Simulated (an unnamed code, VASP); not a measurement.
## MgO in VASP and in the unnamed code

File INCAR:

```
PREC = Accurate ; ENCUT = 520
EDIFF = 1E-6 ; ISMEAR = 0
SIGMA = 0.02 ; LREAL = False
LASPH = True ; NELM = 120
ALGO = Normal ; ISIF = 2
LWAVE = False ; LCHARG = False
LDIPOL = True ; IDIPOL = 3
DIPOL = 0.5 0.5 0.500 ; NBANDS = 11
GGA_COMPAT = False ; NELMDL = -8
```

Contents of KPOINTS:

```
Automatic mesh
0
Gamma
  9 9 1
```

The input POSCAR:

```
MgO
1.0
    3.2080000000      0.0000000000      0.0000000000
   -1.6040000000      2.7782094953      0.0000000000
    0.0000000000      0.0000000000     28.0000000000
Mg O
1 1
Direct
    0.3333333333      0.6666666667      0.5025535714
    0.6666666667      0.3333333333      0.4974464286
```

Input for the unnamed code:

```yaml
crystal:
  lattice:
    - [3.208, 0.0, 0.0]
    - [-1.604, 2.7782094953, 0.0]
    - [0.0, 0.0, 28.0]
  atoms:
    - { symbol: Mg, position: [0.3333333333, 0.6666666667, 0.5025535714] }
    - { symbol: O, position: [0.6666666667, 0.3333333333, 0.4974464286] }
  periodic: [true, true, false]
basis:
  ecutwfc: 420
kpoints:
  mp_grid: { grid: [9, 9, 1] }
hamiltonian:
  xc: lda
scf:
  occupations: { method: gaussian, width: 0.02 }
output:
  forces: true
  stress: true
  eigenvalues: true
```

Alike in both runs: task single point; functional LDA; k mesh 9 × 9 × 1; occupations gaussian, width 0.02 eV; no spin polarisation.

|  | VASP | unnamed code |
| --- | --- | --- |
| version | VASP 6.6.1 | unnamed code |
| potentials or method | VASP PAW LDA potentials, release 64 (Mg, O), cutoff 520 eV | scalar-relativistic, plane waves, PAW |
| valence electrons in the cell | 8 | 16 |

```tsv
	VASP	unnamed code	unnamed code less VASP
gap on the k mesh at the Fermi level (eV)	3.33	3.34	+0.009
least direct gap on the mesh (eV)	3.59	3.59	+0.005
rms of the force components (eV/Å)	0.405	0.399	-0.0067
```

LDA's correlation is that of Perdew and Zunger in VASP and of Perdew and Wang (1992) in the unnamed code. Atom by atom the forces differ by 0.007 eV/Å (rms over components). VASP's potentials hold 8 valence electrons a cell and the unnamed code's 16, so a difference there can come from the potentials and not from the codes.

How long it took:

|  | VASP | unnamed code |
| --- | --- | --- |
| wall time | not given | 0.68 s |
| run on | 1 core | 4 threads |
| processor | Intel Xeon Platinum 8175M (Skylake/Cascade Lake) | Intel Xeon 6975P-C (Granite Rapids) |
| launch command | `mpirun -np 1 vasp_std > vasp.out` | `dft run input.yaml --threads 4 --pin off --max-ram 12288MiB --backend cpu --events-out ev --progress --plain --runs-dir out` |

Each time is that of a single run on a shared host, so it is rough. A time includes anything else that the run computed. The unnamed code was a development build. These times show the scale of the cost.
